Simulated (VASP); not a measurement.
# TaS2 in VASP: a series of runs

Runs on TaS2. Level: PBE+D3(BJ). Tasks: single point.

Program: VASP 6.6.1. These are calculated values, not measurements. Logs are shortened: lines on timing, memory, paths and dates and some standing lists are left out, and cuts for length are marked.

### 1 The cell of the first run

The cell holds a slab with vacuum, 3 atoms: a = 3.299 Å, b = 3.299 Å, c = 32.180 Å, α = 90.00°, β = 90.00°, γ = 120.00°.

### 2 Single point, PBE+D3(BJ)

INCAR reads:

```
PREC = Accurate ; ENCUT = 400
EDIFF = 1E-6 ; ISMEAR = 0
SIGMA = 0.1 ; LREAL = False
LASPH = True ; NELM = 120
ALGO = Normal ; ISIF = 2
LWAVE = False ; LCHARG = True
LDIPOL = True ; IDIPOL = 3
DIPOL = 0.5 0.5 0.500 ; GGA = PE
IVDW = 12 ; LELF = True
LVHAR = True ; LVACPOTAV = True
NBANDS = 18 ; GGA_COMPAT = False
NELMDL = -8
```

KPOINTS reads:

```
regular mesh
0
Gamma
  15 15 1
```

POSCAR reads:

```
TaS2
1.0
    3.2990000000      0.0000000000      0.0000000000
   -1.6495000000      2.8570178071      0.0000000000
    0.0000000000      0.0000000000     32.1803051422
S Ta
2 1
Direct
    0.6666666667      0.3333333333      0.4528904405
    0.3333333333      0.6666666667      0.5471095595
    0.0000000000      0.0000000000      0.5000000000
```

Potentials or basis: VASP PAW PBE potentials, release 64 (S, Ta_pv).

Started as:

```console
cat potpaw_PBE.64/S/POTCAR potpaw_PBE.64/Ta_pv/POTCAR > POTCAR
mpirun -np 1 vasp_std > vasp.out
```

OUTCAR:

```text
PREC = Accurate
   ENCUT = 400
   EDIFF = 1E-6
   ISMEAR = 0
   LREAL = False
   LASPH = True
   NELM = 120
   ISIF = 2
   GGA = PE
   IVDW = 12
   NELMDL = -8
 IVDW          = 12

 ion  position               nearest neighbor table
   1  0.667  0.333  0.453-   3 2.43   3 2.43   3 2.43
   2  0.333  0.667  0.547-   3 2.43   3 2.43   3 2.43
   3  0.000  0.000  0.500-   1 2.43   2 2.43   1 2.43   2 2.43   1 2.43   2 2.43

  LATTYP: Found a hexagonal cell.
 ALAT       =     3.2990000000
 C/A-ratio  =     9.7545635472

  Lattice vectors:

 A1 = (   3.2990000000,   0.0000000000,   0.0000000000)
 A2 = (  -1.6495000000,   2.8570178071,   0.0000000000)
 A3 = (   0.0000000000,   0.0000000000,  32.1803051422)

Analysis of symmetry for initial positions (statically):
=====================================================================
 Subroutine PRICEL returns:
 Original cell was already a primitive cell.

 Routine SETGRP: Setting up the symmetry group for a
 hexagonal supercell.

 Subroutine GETGRP returns: Found 12 space group operations
 (whereof 12 operations were pure point group operations)
 out of a pool of 24 trial point group operations.

The static configuration has the point symmetry D_3d.

Analysis of symmetry for dynamics (positions and initial velocities):
=====================================================================
 Subroutine PRICEL returns:
 Original cell was already a primitive cell.

 Routine SETGRP: Setting up the symmetry group for a
 hexagonal supercell.

 Subroutine GETGRP returns: Found 12 space group operations
 (whereof 12 operations were pure point group operations)
 out of a pool of 24 trial point group operations.

The dynamic configuration has the point symmetry D_3d.

 Subroutine INISYM returns: Found 12 space group operations
 (whereof 12 operations are pure point group operations),
 and found     1 'primitive' translations

----------------------------------------------------------------------------------------

                                     Primitive cell

  volume of cell :     303.3091

  direct lattice vectors                    reciprocal lattice vectors
     3.299000000  0.000000000  0.000000000     0.303122158  0.175007660  0.000000000
    -1.649500000  2.857017807  0.000000000     0.000000000  0.350015319  0.000000000
     0.000000000  0.000000000 32.180305142     0.000000000  0.000000000  0.031074907

  length of vectors
     3.299000000  3.299000000 32.180305142     0.350015319  0.350015319  0.031074907

  position of ions in fractional coordinates (direct lattice)
     0.666666667  0.333333333  0.452890440
     0.333333333  0.666666667  0.547109560
     0.000000000  0.000000000  0.500000000

  ion indices of the primitive-cell ions
   primitive index   ion index
                 1           1
                 2           2
                 3           3

----------------------------------------------------------------------------------------

 KPOINTS: regular mesh

Automatic generation of k-mesh.
 Grid dimensions read from file:
 generate k-points for:   15   15    1

 Generating k-lattice:

  Cartesian coordinates                     Fractional coordinates (reciprocal lattice)
     0.020208144  0.011667177  0.000000000     0.066666667  0.000000000  0.000000000
     0.000000000  0.023334355  0.000000000     0.000000000  0.066666667  0.000000000
     0.000000000  0.000000000  0.031074907     0.000000000  0.000000000  1.000000000

  Length of vectors
     0.023334355  0.023334355  0.031074907

  Shift w.r.t. Gamma in fractional coordinates (k-lattice)
     0.000000000  0.000000000  0.000000000

 Subroutine IBZKPT returns following result:
 ===========================================

 Found     27 irreducible k-points:

 Following reciprocal coordinates:
            Coordinates               Weight
  0.000000  0.000000  0.000000      1.000000
  0.066667 -0.000000  0.000000      6.000000
  0.133333 -0.000000  0.000000      6.000000
  0.200000 -0.000000  0.000000      6.000000
  0.266667 -0.000000  0.000000      6.000000
  0.333333 -0.000000  0.000000      6.000000
[... 16 lines left out ...]
  0.333333  0.200000  0.000000     12.000000
  0.400000  0.200000  0.000000      6.000000
 [... further k-points ...]
   k-points           NKPTS =     27   k-points in BZ     NKDIM =     27   number of bands    NBANDS=     18
   number of dos      NEDOS =    301   number of ions     NIONS =      3
   total plane-waves  NPLWV = 120960
   dimension x,y,z NGX =    24 NGY =   24 NGZ =  210
   dimension x,y,z NGXF=    48 NGYF=   48 NGZF=  420
   ions per type =               2   1
   NGX,Y,Z   is equivalent  to a cutoff of  12.09, 12.09, 10.85 a.u.
   NGXF,Y,Z  is equivalent  to a cutoff of  24.19, 24.19, 21.70 a.u.
 SYSTEM =  unknown system
   PREC   = accura    normal or accurate (medium, high low for compatibility)
   ISTART =      0    job   : 0-new  1-cont  2-samecut
   ICHARG =      2    charge: 1-file 2-atom 10-const
   ISPIN  =      1    spin polarized calculation?
   LNONCOLLINEAR =      F non collinear calculations
   LSORBIT =      F    spin-orbit coupling
   LASPH  =      T    aspherical Exc in radial PAW
   ENCUT  =  400.0 eV  29.40 Ry    5.42 a.u.   5.38  5.38 52.48*2*pi/ulx,y,z
   NELM   =    120;   NELMIN=  2; NELMDL= -8     # of ELM steps
   EDIFF  = 0.1E-05   stopping-criterion for ELM
   LREAL  =      F    real-space projection
   EDIFFG = 0.1E-04   stopping-criterion for IOM
   NSW    =      0    number of steps for IOM
   IBRION =     -1    ionic relax: 0-MD 1-quasi-New 2-CG
   NFREE  =      0    steps in history (QN), initial steepest desc. (CG)
   ISIF   =      2    stress and relaxation
   ISYM   =      2    0-nonsym 1-usesym 2-fastsym
   POTIM  = 0.5000    time-step for ionic-motion
   TEBEG  =    0.0;   TEEND  =   0.0 temperature during run
   PSTRESS=    0.0 pullay stress
   NELECT =      23.0000    total number of electrons
   NUPDOWN=      -1.0000    fix difference up-down
   EMIN   =  10.00;   EMAX   =-10.00  energy-range for DOS
   EFERMI =   0.00;   METHOD = LEGACY
   ISMEAR =     0;   SIGMA  =   0.10  broadening in eV -4-tet -1-fermi 0-gaus
   EFERMI_NEDOS =   21; number of points for ismear=-14 and -15
   IALGO  =     38    algorithm
   IMIX   =      4    mixing-type and parameters
     AMIX     =   0.40;   BMIX     =  1.00
     AMIX_MAG =   1.60;   BMIX_MAG =  1.00
  volume/ion in A,a.u.               =     101.10       682.28
  Fermi-wavevector in a.u.,A,eV,Ry     =   0.692929  1.309447  6.532852  0.480151
  Thomas-Fermi vector in A             =   1.775000
   LORBIT       =      0    0 simple, 1 ext, 2 COOP (PROOUT), +10 PAW based schemes
   GGA     = PE    functional components
   LHFCALC =     F    Hartree Fock is set to
   AEXX    =    0.0000 exact exchange contribution
   IVDW    =    12    specifies the selected vdW correction
   LEPSILON=     F    determine dielectric tensor
   LRPA    =     F    only Hartree local field effects (RPA)
 non-spin polarized calculation
 Gauss-broadening in eV      SIGMA  =   0.10
  energy-cutoff  :      400.00
  volume of cell :      303.31
 maximum number of plane-waves:      5625
 NGX is ok and might be reduce to    24

 dipolmoment           0.000000      0.000000      0.000000 electrons x Angstroem

 number of electron      22.9999998 magnetization

 dipolmoment           0.000000      0.000000     -0.000000 electrons x Angstroem

 Free energy of the ion-electron system (eV)
  ---------------------------------------------------
  ext. energy  EPLUGINS =         0.00000000
  ---------------------------------------------------
  free energy    TOTEN  =       -23.06760593 eV

  energy without entropy =      -23.06068416  energy(sigma->0) =      -23.06414504

 E-fermi :  -3.0131     XC(G=0):  -2.3038

 val. band max:       -3.0918972257   @ k =   0.3333   0.1333   0.0000
 cond. band min:      -2.9773112765   @ k =   0.2667   0.1333   0.0000
 fundamental gap:      0.1145859493
 Fermi energy:        -3.0131176462

 k-point     1 :       0.0000    0.0000    0.0000
  band No.  band energies     occupation
      1     -38.2366      2.00000
      2     -38.1768      2.00000
      3     -38.1768      2.00000
      4     -17.9909      2.00000
      5     -16.3817      2.00000
      6      -9.4710      2.00000
[... 10 lines left out ...]
     17       1.4711      0.00000
     18       1.5922      0.00000

 k-point     2 :       0.0667   -0.0000    0.0000
  band No.  band energies     occupation
      1     -38.2337      2.00000
      2     -38.1921      2.00000
      3     -38.1803      2.00000
      4     -17.9182      2.00000
      5     -16.3734      2.00000
      6      -9.3855      2.00000
[... 10 lines left out ...]
     17       1.5986      0.00000
     18       1.7093      0.00000

 k-point     3 :       0.1333   -0.0000    0.0000
  band No.  band energies     occupation
      1     -38.2353      2.00000
      2     -38.2252      2.00000
      3     -38.1901      2.00000
      4     -17.7076      2.00000
      5     -16.3492      2.00000
      6      -9.1399      2.00000
[... 10 lines left out ...]
     17       1.9129      0.00000
     18       2.0169      0.00000

 k-point     4 :       0.2000   -0.0000    0.0000
  band No.  band energies     occupation
      1     -38.2978      2.00000
      2     -38.2130      2.00000
      3     -38.2044      2.00000
      4     -17.3835      2.00000
      5     -16.3098      2.00000
      6      -8.7875      2.00000
[... 375 lines left out ...]
      4     -16.2045      2.00000
      5     -16.0464      2.00000
      6      -8.9225      2.00000
[... 10 lines left out ...]
     17       3.6884      0.00000
     18       4.2319      0.00000

 k-point    23 :       0.3333    0.2000    0.0000
  band No.  band energies     occupation
      1     -38.4714      2.00000
      2     -38.3237      2.00000
      3     -38.1653      2.00000
      4     -16.1541      2.00000
      5     -15.8010      2.00000
      6      -9.2908      2.00000
[... 10 lines left out ...]
     17       3.6304      0.00000
     18       4.0859      0.00000

 k-point    24 :       0.4000    0.2000    0.0000
  band No.  band energies     occupation
      1     -38.4780      2.00000
      2     -38.3316      2.00000
      3     -38.1629      2.00000
      4     -16.1420      2.00000
      5     -15.7020      2.00000
      6      -9.4280      2.00000
[... 10 lines left out ...]
     17       3.8075      0.00000
     18       3.8596      0.00000

 [... further k-points ...]

------------------------ aborting loop because EDIFF is reached ----------------------------------------

 vacuum level on the upper side and lower side of the slab       (xc-potential included)        -0.132        -0.132

 Edisp (eV)   -0.88517

 E8    (eV) :    -0.4045

  FORCE on cell =-STRESS in cart. coord.  units (eV):
  Direction    XX          YY          ZZ          XY          YZ          ZX
  --------------------------------------------------------------------------------------
  -------------------------------------------------------------------------------------
  Total       2.14553     2.14553     2.33808    -0.00000     0.00000     0.00000
  in kB      11.33337    11.33337    12.35050    -0.00000     0.00000     0.00000
  external pressure =       11.67 kB  Pullay stress =        0.00 kB

 VOLUME and BASIS-vectors are now :
 -----------------------------------------------------------------------------
  energy-cutoff  :      400.00
  volume of cell :      303.31
      direct lattice vectors                 reciprocal lattice vectors
     3.299000000  0.000000000  0.000000000     0.303122158  0.175007660  0.000000000
    -1.649500000  2.857017807  0.000000000     0.000000000  0.350015319  0.000000000
     0.000000000  0.000000000 32.180305142     0.000000000  0.000000000  0.031074907

 POSITION                                       TOTAL-FORCE (eV/Angst)
 -----------------------------------------------------------------------------------
      1.64950      0.95234     14.57415        -0.000000      0.000000     -0.780741
     -0.00000      1.90468     17.60615         0.000000      0.000000      0.780741
      0.00000      0.00000     16.09015         0.000000      0.000000      0.000000
 -----------------------------------------------------------------------------------
    total drift:                                0.000000     -0.000000      0.000000

  FREE ENERGIE OF THE ION-ELECTRON SYSTEM (eV)
  ---------------------------------------------------
  free  energy   TOTEN  =       -23.9527743863 eV

  energy  without entropy=      -23.9458526189  energy(sigma->0) =      -23.94931350

 vacuum level on the upper side and lower side of the slab         1.999         1.999
```

It took 2 min on 1 thread of Intel Xeon 8481C, shared host; peak memory 0.39 GiB.

What came out:

```
Free energy                     : -23.9528 eV
Largest force                   : 0.781 eV/Å
Band gap on the k mesh          : zero (an odd number of electrons rules out a gap without spin polarisation)
Dispersion energy per atom      : -0.295 eV
Work function of the upper face : 5.01 eV
Work function of the lower face : 5.01 eV
```

Forces on the atoms (eV/Å):
```
S    0.000  0.000 -0.781
S    0.000  0.000  0.781
Ta   0.000  0.000  0.000
```

Caveat: spin-orbit coupling is left out, which moves the levels of the heavy elements; an odd number of electrons without spin polarisation forces a metal; a magnetic or distorted state may lie lower.

### 3 Single point, PBE+D3(BJ)

This run uses another cell than the first one.

INCAR reads:

```
PREC     = Accurate       # precision mode
ENCUT    = 400            # plane-wave cutoff, eV
EDIFF    = 1E-6           # SCF threshold, eV
ISMEAR   = 0              # smearing method
SIGMA    = 0.1            # smearing width, eV
LREAL    = False          # projectors in reciprocal space
LASPH    = True           # aspherical terms in the spheres
NELM     = 120            # most SCF steps
ALGO     = Normal         # electronic algorithm
ISIF     = 2              # what is computed and relaxed
LWAVE    = False          # write WAVECAR
LCHARG   = False          # write CHGCAR
LDIPOL   = True         
IDIPOL   = 3            
DIPOL    = 0.5 0.5 0.500
GGA      = PE             # functional
IVDW     = 12             # dispersion correction
NBANDS   = 18             # bands
GGA_COMPAT= False        
NELMDL   = -8
```

KPOINTS is that of step 2.

POSCAR reads:

```
TaS2
1.0
    3.3440000000      0.0000000000      0.0000000000
   -1.6720000000      2.8959889503      0.0000000000
    0.0000000000      0.0000000000     32.1803051422
S Ta
2 1
Direct
    0.6666666667      0.3333333333      0.4504044479
    0.3333333333      0.6666666667      0.5495955521
    0.0000000000      0.0000000000      0.5000000000
```

Potentials or basis: VASP PAW PBE potentials, release 64 (S, Ta_pv).

Started as:

```console
cat potpaw_PBE.64/S/POTCAR potpaw_PBE.64/Ta_pv/POTCAR > POTCAR
mpirun -np 1 vasp_std > vasp.out
```

OUTCAR:

```text
PREC = Accurate
   ENCUT = 400
   EDIFF = 1E-6
   ISMEAR = 0
   LREAL = False
   LASPH = True
   NELM = 120
   ISIF = 2
   GGA = PE
   IVDW = 12
   NELMDL = -8
 IVDW          = 12

 ion  position               nearest neighbor table
   1  0.667  0.333  0.450-   3 2.50   3 2.50   3 2.50
   2  0.333  0.667  0.550-   3 2.50   3 2.50   3 2.50
   3  0.000  0.000  0.500-   1 2.50   2 2.50   1 2.50   2 2.50   1 2.50   2 2.50

  LATTYP: Found a hexagonal cell.
 ALAT       =     3.3440000000
 C/A-ratio  =     9.6232969923

  Lattice vectors:

 A1 = (   3.3440000000,   0.0000000000,   0.0000000000)
 A2 = (  -1.6720000000,   2.8959889503,   0.0000000000)
 A3 = (   0.0000000000,   0.0000000000,  32.1803051422)

Analysis of symmetry for initial positions (statically):
=====================================================================
 Subroutine PRICEL returns:
 Original cell was already a primitive cell.

 Routine SETGRP: Setting up the symmetry group for a
 hexagonal supercell.

 Subroutine GETGRP returns: Found 12 space group operations
 (whereof 12 operations were pure point group operations)
 out of a pool of 24 trial point group operations.

The static configuration has the point symmetry D_3d.

[... 173 lines left out ...]
  band No.  band energies     occupation
      1     -38.4609      2.00000
      2     -38.4384      2.00000
      3     -38.4384      2.00000
      4     -17.6445      2.00000
      5     -16.3384      2.00000
      6      -9.3100      2.00000
[... 481 lines left out ...]
      5     -15.6086      2.00000
      6      -9.1329      2.00000
[... 10 lines left out ...]
     17       3.1661      0.00000
     18       3.5140      0.00000

 [... further k-points ...]

------------------------ aborting loop because EDIFF is reached ----------------------------------------

 vacuum level on the upper side and lower side of the slab       (xc-potential included)        -0.010        -0.010

 Edisp (eV)   -0.84557

 E8    (eV) :    -0.3863

  FORCE on cell =-STRESS in cart. coord.  units (eV):
  Direction    XX          YY          ZZ          XY          YZ          ZX
  --------------------------------------------------------------------------------------
  -------------------------------------------------------------------------------------
  Total      -1.12249    -1.12249    -2.63450     0.00000     0.00000     0.00000
  in kB      -5.77083    -5.77083   -13.54426     0.00000     0.00000     0.00000
  external pressure =       -8.36 kB  Pullay stress =        0.00 kB

 VOLUME and BASIS-vectors are now :
 -----------------------------------------------------------------------------
  energy-cutoff  :      400.00
  volume of cell :      311.64
      direct lattice vectors                 reciprocal lattice vectors
     3.344000000  0.000000000  0.000000000     0.299043062  0.172652592  0.000000000
    -1.672000000  2.895988950  0.000000000     0.000000000  0.345305185  0.000000000
     0.000000000  0.000000000 32.180305142     0.000000000  0.000000000  0.031074907

 POSITION                                       TOTAL-FORCE (eV/Angst)
 -----------------------------------------------------------------------------------
      1.67200      0.96533     14.49415         0.000000      0.000000      0.817156
     -0.00000      1.93066     17.68615        -0.000000      0.000000     -0.817156
      0.00000      0.00000     16.09015        -0.000000     -0.000000      0.000000
 -----------------------------------------------------------------------------------
    total drift:                                0.000000      0.000000      0.000000

  FREE ENERGIE OF THE ION-ELECTRON SYSTEM (eV)
  ---------------------------------------------------
  free  energy   TOTEN  =       -23.9573660442 eV

  energy  without entropy=      -23.9505604933  energy(sigma->0) =      -23.95396327

 vacuum level on the upper side and lower side of the slab         1.954         1.954
```

OSZICAR:

```text
N       E                     dE             d eps       ncg     rms          rms(c)
DAV:   1     0.120260245190E+03    0.12026E+03   -0.88436E+03  1228   0.729E+02
DAV:   2    -0.106116913495E+02   -0.13087E+03   -0.12729E+03  1366   0.170E+02
DAV:   3    -0.246019093899E+02   -0.13990E+02   -0.13858E+02  1344   0.560E+01
[... 17 lines left out ...]
DAV:  21    -0.231117734999E+02   -0.26153E-04   -0.17360E-06  1102   0.589E-03    0.750E-03
DAV:  22    -0.231117874010E+02   -0.13901E-04   -0.44939E-07  1044   0.297E-03    0.164E-03
DAV:  23    -0.231117938146E+02   -0.64137E-05   -0.16230E-07  1040   0.152E-03    0.181E-03
DAV:  24    -0.231117973441E+02   -0.35295E-05   -0.97768E-08   980   0.111E-03    0.106E-03
DAV:  25    -0.231117982039E+02   -0.85984E-06   -0.14979E-08   996   0.498E-04
   1 F= -.23957366E+02 E0= -.23953963E+02  d E =-.680555E-02
```

Wall time 2.9 min (1 thread of Intel Xeon 8481C, shared host); peak memory 0.38 GiB.

What came out:

* Free energy: -23.9574 eV
* Largest force: 0.817 eV/Å
* Band gap on the k mesh: zero (an odd number of electrons rules out a gap without spin polarisation)
* Dispersion energy per atom: -0.282 eV

Forces in eV/Å, atoms in the order of the input:
```
S    0.000  0.000  0.817
S    0.000  0.000 -0.817
Ta   0.000  0.000  0.000
```

Levels at points of the mesh, in eV from the Fermi level:
| k point | band 8 | band 9 | band 10 | band 11 | band 12 | band 13 | band 14 | band 15 |
| --- | --- | --- | --- | --- | --- | --- | --- | --- |
| (0.00, 0.00, 0.00) | -3.40 | -2.64 | -0.51 | -0.51 | 0.22 | 0.30 | 0.30 | 3.85 |

Caveat: spin-orbit coupling is left out, which moves the levels of the heavy elements; an odd number of electrons without spin polarisation forces a metal; a magnetic or distorted state may lie lower.

The gap in the log of VASP goes by the Fermi energy; the results here count the filled bands.